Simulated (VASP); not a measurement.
Input of a VASP 6.6.1 run:

File INCAR:

```
PREC = Accurate
ENCUT = 520
EDIFF = 1E-6
ISMEAR = -1
SIGMA = 0.05
LREAL = F
LASPH = T
NELM = 100
ALGO = Normal
ISIF = 2
LWAVE = F
LCHARG = F
GGA = PS
IVDW = 12
NBANDS = 26
```

KPOINTS

```
regular mesh
0
Gamma
  7 7 7
```

Contents of POSCAR:

```
Al2Cu
1.0
   -2.9581180542      2.9581180542      2.3843399204
    2.9581180542     -2.9581180542      2.3843399204
    2.9581180542      2.9581180542     -2.3843399204
Cu Al
2 4
Direct
    0.2500000000      0.2500000000      0.0000000000
    0.7500000000      0.7500000000      0.0000000000
    0.3414531812      0.1585468188      0.5000000000
    0.8414531812      0.3414531812      0.1829063624
    0.6585468188      0.8414531812      0.5000000000
    0.1585468188      0.6585468188      0.8170936376
```

Potentials or basis: VASP PAW PBE potentials, release 64 (Cu, Al).

Launch:

```console
$ cat potpaw_PBE.64/Cu/POTCAR potpaw_PBE.64/Al/POTCAR > POTCAR
$ mpirun -np 1 vasp_std > vasp.out
```

(1) What does it give for the band gap on the k mesh?

(2) Estimate the dispersion energy per atom.

Results:

(1) zero (bands 17 and 18 overlap by 3.76 eV).

(2) -0.398 eV.

The PBEsol+D3(BJ) single point behind this (6 atoms in its input) took 61 s (wall time) on one MPI rank of Intel Xeon Platinum 8488C (Sapphire Rapids). The host was shared with other jobs.
